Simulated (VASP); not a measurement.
# Cs2MnAgF6 in VASP: single point with r2SCAN

Aim: the single point of Cs2MnAgF6 with r2SCAN.

All numbers are computed with VASP 6.6.1; they aren't measurements. Logs are shortened: lines on timing, memory, paths and dates and some standing lists are left out, and cuts for length are marked.

## Step 1: The cell of the first run

The cell holds a slab with vacuum, 10 atoms: a = 6.521 Å, b = 6.414 Å, c = 12.590 Å, α = 90.00°, β = 90.00°, γ = 57.56°.

## Step 2: Single point, r2SCAN

File POSCAR:

```
Cs2MnAgF6
1.0
    6.5207210000      0.0000000000      0.0000000000
    3.4408980000      5.4133070000      0.0000000000
    0.0000000000      0.0000000000     12.5896430000
F Ag Mn Cs
6 1 1 2
Direct
    0.2210300000      0.8479390000      0.0459510000
    0.4772850000      0.3882930000      0.2512220000
    0.0222380000      0.3809140000      0.2537690000
    0.8290220000      0.8138680000      0.0471820000
    0.8216390000      0.2639400000      0.0315870000
    0.4607820000      0.9728470000      0.2523270000
    0.6506880000      0.5867150000      0.1349850000
    0.2918260000      0.2472160000      0.3420270000
    0.3023400000      0.2726360000      0.0574460000
    0.9838850000      0.9315910000      0.2495250000
```

File INCAR.step1:

```
SYSTEM = Cs2MnAgF6
PREC     = Accurate       ! precision mode
ENCUT    = 520            ! plane-wave cutoff, eV
ISMEAR   = -1             ! smearing method
SIGMA    = 0.1            ! smearing width, eV
LREAL    = .False.        ! projectors in reciprocal space
LASPH    = .True.         ! aspherical terms in the spheres
NELM     = 100            ! most SCF steps
NBANDS   = 53             ! bands
GGA      = PE             ! functional
ALGO     = Normal         ! electronic algorithm
EDIFF    = 1E-4           ! SCF threshold, eV
LWAVE    = .True.         ! write WAVECAR
LCHARG   = .False.        ! write CHGCAR
```

File INCAR.step2:

```
SYSTEM = Cs2MnAgF6
PREC     = Accurate       ! precision mode
ENCUT    = 520            ! plane-wave cutoff, eV
EDIFF    = 1E-6           ! SCF threshold, eV
ISMEAR   = -1             ! smearing method
SIGMA    = 0.1            ! smearing width, eV
LREAL    = .False.        ! projectors in reciprocal space
LASPH    = .True.         ! aspherical terms in the spheres
NELM     = 100            ! most SCF steps
ALGO     = Normal         ! electronic algorithm
ISIF     = 2              ! what is computed and relaxed
LWAVE    = .False.        ! write WAVECAR
LCHARG   = .False.        ! write CHGCAR
METAGGA  = R2SCAN         ! meta-GGA
LMIXTAU  = .True.       
NBANDS   = 53             ! bands
ISTART   = 1
```

File KPOINTS:

```
Automatic mesh
0
Gamma
  3 4 1
  0.5 0.5 0
```

Potentials or basis: VASP PAW PBE potentials, release 64 (F, Ag, Mn_pv, Cs_sv).

Run with:

```sh
cat potpaw_PBE.64/F/POTCAR potpaw_PBE.64/Ag/POTCAR potpaw_PBE.64/Mn_pv/POTCAR potpaw_PBE.64/Cs_sv/POTCAR > POTCAR
cp INCAR.step1 INCAR
mpirun -np 1 vasp_std > vasp.out
cp INCAR.step2 INCAR
mpirun -np 1 vasp_std > vasp.out
```

OUTCAR:

```text
SYSTEM = Cs2MnAgF6
   PREC = Accurate
   ENCUT = 520
   EDIFF = 1E-6
   ISMEAR = -1
   LREAL = .False.
   LASPH = .True.
   NELM = 100
   ISIF = 2
   METAGGA = R2SCAN
   ISTART = 1

 ion  position               nearest neighbor table
   1  0.221  0.848  0.046-   7 2.62
   2  0.477  0.388  0.251-   8 2.18   7 2.57
   3  0.022  0.381  0.254-   8 1.86   7 2.53
   4  0.829  0.814  0.047-   7 2.55
   5  0.822  0.264  0.032-   7 2.18
   6  0.461  0.973  0.252-   8 1.87   7 2.56
   7  0.651  0.587  0.135-   5 2.18   3 2.53   4 2.55   6 2.56   2 2.57   1 2.62
   8  0.292  0.247  0.342-   3 1.86   6 1.87   2 2.18
   9  0.302  0.273  0.057-
  10  0.984  0.932  0.250-

  LATTYP: Found a simple monoclinic cell.
 ALAT       =     6.2280978145
 B/A-ratio  =     2.0214266659
 C/A-ratio  =     1.0299024669
 COS(beta)  =    -0.4682593127

  Lattice vectors:

 A1 = (   3.0798230000,  -5.4133070000,   0.0000000000)
 A2 = (   0.0000000000,   0.0000000000, -12.5896430000)
 A3 = (   3.4408980000,   5.4133070000,   0.0000000000)

Analysis of symmetry for initial positions (statically):
=====================================================================
 Subroutine PRICEL returns:
 Original cell was already a primitive cell.

 Routine SETGRP: Setting up the symmetry group for a
 simple monoclinic supercell.

 Subroutine GETGRP returns: Found  1 space group operations
 (whereof  1 operations were pure point group operations)
 out of a pool of  4 trial point group operations.

The static configuration has the point symmetry C_1 .

Analysis of symmetry for dynamics (positions and initial velocities):
=====================================================================
 Subroutine PRICEL returns:
 Original cell was already a primitive cell.

 Routine SETGRP: Setting up the symmetry group for a
 simple monoclinic supercell.

 Subroutine GETGRP returns: Found  1 space group operations
 (whereof  1 operations were pure point group operations)
 out of a pool of  4 trial point group operations.

The dynamic configuration has the point symmetry C_1 .

 Subroutine INISYM returns: Found  1 space group operations
 (whereof  1 operations are pure point group operations),
 and found     1 'primitive' translations

----------------------------------------------------------------------------------------

                                     Primitive cell

  volume of cell :     444.3976

  direct lattice vectors                    reciprocal lattice vectors
     6.520721000  0.000000000  0.000000000     0.153357274 -0.097479552  0.000000000
     3.440898000  5.413307000  0.000000000     0.000000000  0.184729963  0.000000000
     0.000000000  0.000000000 12.589643000     0.000000000  0.000000000  0.079430370

  length of vectors
     6.520721000  6.414333303 12.589643000     0.181716033  0.184729963  0.079430370

  position of ions in fractional coordinates (direct lattice)
     0.221030000  0.847939000  0.045951000
     0.477285000  0.388293000  0.251222000
     0.022238000  0.380914000  0.253769000
     0.829022000  0.813868000  0.047182000
     0.821639000  0.263940000  0.031587000
     0.460782000  0.972847000  0.252327000
     0.650688000  0.586715000  0.134985000
     0.291826000  0.247216000  0.342027000
     0.302340000  0.272636000  0.057446000
     0.983885000  0.931591000  0.249525000

  ion indices of the primitive-cell ions
   primitive index   ion index
                 1           1
                 2           2
                 3           3
                 4           4
                 5           5
                 6           6
                 7           7
                 8           8
                 9           9
                10          10

----------------------------------------------------------------------------------------

 KPOINTS: Automatic mesh

Automatic generation of k-mesh.
 Grid dimensions read from file:
 generate k-points for:    3    4    1

 Generating k-lattice:

  Cartesian coordinates                     Fractional coordinates (reciprocal lattice)
     0.051119091 -0.032493184  0.000000000     0.333333333  0.000000000  0.000000000
     0.000000000  0.046182491  0.000000000     0.000000000  0.250000000  0.000000000
     0.000000000  0.000000000  0.079430370     0.000000000  0.000000000  1.000000000

  Length of vectors
     0.060572011  0.046182491  0.079430370

  Shift w.r.t. Gamma in fractional coordinates (k-lattice)
     0.500000000  0.500000000  0.000000000

 Subroutine IBZKPT returns following result:
 ===========================================

 Found      6 irreducible k-points:

 Following reciprocal coordinates:
            Coordinates               Weight
  0.166667  0.125000  0.000000      2.000000
  0.500000  0.125000  0.000000      2.000000
 -0.166667  0.125000  0.000000      2.000000
  0.166667  0.375000  0.000000      2.000000
  0.500000  0.375000  0.000000      2.000000
 -0.166667  0.375000  0.000000      2.000000
   k-points           NKPTS =      6   k-points in BZ     NKDIM =      6   number of bands    NBANDS=     53
   number of dos      NEDOS =    301   number of ions     NIONS =     10
   total plane-waves  NPLWV = 221184
   dimension x,y,z NGX =    48 NGY =   48 NGZ =   96
   dimension x,y,z NGXF=    96 NGYF=   96 NGZF=  192
   ions per type =               6   1   1   2
   NGX,Y,Z   is equivalent  to a cutoff of  12.24, 12.44, 12.68 a.u.
   NGXF,Y,Z  is equivalent  to a cutoff of  24.48, 24.88, 25.35 a.u.
 SYSTEM =  Cs2MnAgF6
   PREC   = accura    normal or accurate (medium, high low for compatibility)
   ISTART =      1    job   : 0-new  1-cont  2-samecut
   ICHARG =      0    charge: 1-file 2-atom 10-const
   ISPIN  =      1    spin polarized calculation?
   LNONCOLLINEAR =      F non collinear calculations
   LSORBIT =      F    spin-orbit coupling
   LASPH  =      T    aspherical Exc in radial PAW
   ENCUT  =  520.0 eV  38.22 Ry    6.18 a.u.  12.12 11.93 23.41*2*pi/ulx,y,z
   NELM   =    100;   NELMIN=  2; NELMDL=  0     # of ELM steps
   EDIFF  = 0.1E-05   stopping-criterion for ELM
   LREAL  =      F    real-space projection
   EDIFFG = 0.1E-04   stopping-criterion for IOM
   NSW    =      0    number of steps for IOM
   IBRION =     -1    ionic relax: 0-MD 1-quasi-New 2-CG
   NFREE  =      0    steps in history (QN), initial steepest desc. (CG)
   ISIF   =      2    stress and relaxation
   ISYM   =      2    0-nonsym 1-usesym 2-fastsym
   POTIM  = 0.5000    time-step for ionic-motion
   TEBEG  =    0.0;   TEEND  =   0.0 temperature during run
   PSTRESS=    0.0 pullay stress
   NELECT =      84.0000    total number of electrons
   NUPDOWN=      -1.0000    fix difference up-down
   EMIN   =  10.00;   EMAX   =-10.00  energy-range for DOS
   EFERMI =   0.00;   METHOD = LEGACY
   ISMEAR =    -1;   SIGMA  =   0.10  broadening in eV -4-tet -1-fermi 0-gaus
   EFERMI_NEDOS =   21; number of points for ismear=-14 and -15
   IALGO  =     38    algorithm
   IMIX   =      4    mixing-type and parameters
     AMIX     =   0.40;   BMIX     =  1.00
     AMIX_MAG =   1.60;   BMIX_MAG =  1.00
  volume/ion in A,a.u.               =      44.44       299.89
  Fermi-wavevector in a.u.,A,eV,Ry     =   0.939530  1.775454 12.010091  0.882717
  Thomas-Fermi vector in A             =   2.066851
   LORBIT       =      0    0 simple, 1 ext, 2 COOP (PROOUT), +10 PAW based schemes
   METAGGA = R2SCAN    functional components
   LHFCALC =     F    Hartree Fock is set to
   AEXX    =    0.0000 exact exchange contribution
   IVDW    =     0    specifies the selected vdW correction
   LEPSILON=     F    determine dielectric tensor
   LRPA    =     F    only Hartree local field effects (RPA)
 non-spin polarized calculation
  energy-cutoff  :      520.00
  volume of cell :      444.40
 maximum number of plane-waves:     11996
   NGX = 25   NGY = 23   NGZ = 47

 number of electron      84.0000001 magnetization

 Free energy of the ion-electron system (eV)
  ---------------------------------------------------
  ext. energy  EPLUGINS =         0.00000000
  ---------------------------------------------------
  free energy    TOTEN  =      -119.54158954 eV

  energy without entropy =     -119.10889007  energy(sigma->0) =     -119.32523981

 E-fermi :  -3.0602     XC(G=0):  -4.7308

 val. band max:       -3.0914274346   @ k =   0.1667   0.3750   0.0000
 cond. band min:      -3.0500587455   @ k =   0.5000   0.3750   0.0000
 fundamental gap:      0.0413686891
 Fermi energy:        -3.0602432828

 k-point     1 :       0.1667    0.1250    0.0000
  band No.  band energies     occupation
      1     -52.6445      2.00000
      2     -52.5335      2.00000
      3     -52.2679      2.00000
      4     -27.7161      2.00000
      5     -27.3720      2.00000
      6     -26.2441      2.00000
[... 45 lines left out ...]
     52       3.9453      0.00000
     53       3.9995      0.00000

 k-point     2 :       0.5000    0.1250    0.0000
  band No.  band energies     occupation
      1     -52.6445      2.00000
      2     -52.5335      2.00000
      3     -52.2679      2.00000
      4     -27.7102      2.00000
      5     -27.3767      2.00000
      6     -26.2409      2.00000
[... 45 lines left out ...]
     52       4.2494      0.00000
     53       4.5980      0.00000

 k-point     3 :      -0.1667    0.1250    0.0000
  band No.  band energies     occupation
      1     -52.6445      2.00000
      2     -52.5335      2.00000
      3     -52.2679      2.00000
      4     -27.7128      2.00000
      5     -27.3755      2.00000
      6     -26.2410      2.00000
[... 45 lines left out ...]
     52       4.0520      0.00000
     53       4.1575      0.00000

 k-point     4 :       0.1667    0.3750    0.0000
  band No.  band energies     occupation
      1     -52.6445      2.00000
      2     -52.5335      2.00000
      3     -52.2679      2.00000
      4     -27.7128      2.00000
      5     -27.3736      2.00000
      6     -26.2436      2.00000
[... 45 lines left out ...]
     52       4.2752      0.00000
     53       4.4121      0.00000

 k-point     5 :       0.5000    0.3750    0.0000
  band No.  band energies     occupation
      1     -52.6445      2.00000
      2     -52.5335      2.00000
      3     -52.2679      2.00000
      4     -27.7127      2.00000
      5     -27.3722      2.00000
      6     -26.2457      2.00000
[... 45 lines left out ...]
     52       4.1881      0.00000
     53       4.5234      0.00000

 k-point     6 :      -0.1667    0.3750    0.0000
  band No.  band energies     occupation
      1     -52.6445      2.00000
      2     -52.5335      2.00000
      3     -52.2679      2.00000
      4     -27.7094      2.00000
      5     -27.3771      2.00000
      6     -26.2404      2.00000
[... 45 lines left out ...]
     52       4.2894      0.00000
     53       4.6370      0.00000

------------------------ aborting loop because EDIFF is reached ----------------------------------------

  FORCE on cell =-STRESS in cart. coord.  units (eV):
  Direction    XX          YY          ZZ          XY          YZ          ZX
  --------------------------------------------------------------------------------------
  -------------------------------------------------------------------------------------
  Total       -5.8932449     -3.7747240     -7.2133515     -0.8469533      0.3241848      1.5284962
  in kB      -21.2467926    -13.6089336    -26.0061456     -3.0535029      1.1687768      5.5106552
  external PRESSURE =     -20.2872906 kB  Pullay stress =       0.0000000 kB

 VOLUME and BASIS-vectors are now :
 -----------------------------------------------------------------------------
  energy-cutoff  :      520.00
  volume of cell :      444.40
      direct lattice vectors                 reciprocal lattice vectors
     6.520721000  0.000000000  0.000000000     0.153357274 -0.097479552  0.000000000
     3.440898000  5.413307000  0.000000000     0.000000000  0.184729963  0.000000000
     0.000000000  0.000000000 12.589643000     0.000000000  0.000000000  0.079430370

 POSITION                                       TOTAL-FORCE (eV/Angst)
 -----------------------------------------------------------------------------------
      4.35895      4.59015      0.57851         0.913293     -0.690829      0.839202
      4.44832      2.10195      3.16280        -1.278422     -0.298002      1.748638
      1.45569      2.06200      3.19486         0.228329      0.158569      1.364067
      8.20626      4.40572      0.59400        -0.994200     -0.658687      0.962605
      6.26587      1.42879      0.39767         0.000565      0.923956      0.969240
      6.35210      5.26632      3.17671        -0.073335     -0.037502      1.307251
      6.26178      3.17607      1.69941        -0.093484      0.453056     -1.413399
      2.75356      1.33826      4.30600         1.318261      0.220430     -3.484316
      2.90959      1.47586      0.72322         0.131482      0.074296     -1.144640
      9.62115      5.04299      3.14143        -0.152490     -0.145288     -1.148647
 -----------------------------------------------------------------------------------
    total drift:                               -0.010994      0.005278      0.021618

  FREE ENERGIE OF THE ION-ELECTRON SYSTEM (eV)
  ---------------------------------------------------
  free  energy   TOTEN  =      -119.5415895405 eV

  energy  without entropy=     -119.1088900736  energy(sigma->0) =     -119.32523981
```

Wall time 22 min (1 thread of Intel Xeon Platinum 8488C (Sapphire Rapids), shared host); peak memory 0.63 GiB.

What came out:

```yaml
Free_energy: -119.5416 eV
Largest_force: 3.732 eV/Å
```

Forces on the atoms (eV/Å):
```
F    0.913 -0.691  0.839
F   -1.278 -0.298  1.749
F    0.228  0.159  1.364
F   -0.994 -0.659  0.963
F    0.001  0.924  0.969
F   -0.073 -0.038  1.307
Ag  -0.093  0.453 -1.413
Mn   1.318  0.220 -3.484
Cs   0.131  0.074 -1.145
Cs  -0.152 -0.145 -1.149
```

Levels at points of the mesh, in eV from the Fermi level:
```
           k point  band 39  band 40  band 41  band 42  band 43  band 44  band 45  band 46  band 47  band 48
(0.17, 0.12, 0.00)    -0.27    -0.18    -0.15    -0.09     0.04     1.17     1.44     1.76     4.51     5.37
```

Caveat: the k points lie up to 0.38 Å⁻¹ apart; the PAW data sets were made with another functional, which shifts forces and pressure a little; spin-orbit coupling is left out, which moves the levels of the heavy elements; the run has no spin polarisation; semilocal functionals often make such compounds metallic where correlation or magnetic order opens a gap, which also shifts bond lengths.
